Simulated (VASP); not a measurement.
Here is a VASP 6.6.1 calculation.

INCAR

```
PREC     = Accurate       # precision mode
ENCUT    = 520            # plane-wave cutoff, eV
EDIFF    = 1E-8           # SCF threshold, eV
ISMEAR   = -1             # smearing method
SIGMA    = 0.03           # smearing width, eV
LREAL    = False          # projectors in reciprocal space
LASPH    = True           # aspherical terms in the spheres
NELM     = 100            # most SCF steps
ALGO     = Normal         # electronic algorithm
ISIF     = 2              # what is computed and relaxed
LWAVE    = False          # write WAVECAR
LCHARG   = False          # write CHGCAR
GGA      = PE             # functional
LEFG     = True         
NBANDS   = 10             # bands
```

File KPOINTS:

```
regular mesh
0
Gamma
  16 16 16
```

File POSCAR:

```
Br
1.0
    0.0000000000      2.3216249341      2.3216249341
    2.3216249341      0.0000000000      2.3216249341
    2.3216249341      2.3216249341      0.0000000000
Br
1
Direct
    0.0000000000      0.0000000000      0.0000000000
```

Potentials or basis: VASP PAW PBE potentials, release 64 (Br).

Launch:

```console
$ cat potpaw_PBE.64/Br/POTCAR > POTCAR
$ mpirun -np 1 vasp_std > vasp.out
```

Problem. What does it give for the pressure?

Solution. 1.6 GPa.

Caveat: without QUAD_EFG the Cq values of the log hold for a quadrupole moment of 1 mb, not for the nuclei; an odd number of electrons without spin polarisation forces a metal; a magnetic or distorted state may lie lower.

Time and hardware: the VASP run behind this took 12 s of wall time on one MPI rank of Intel Xeon Platinum 8488C (Sapphire Rapids). The host was shared with other jobs.
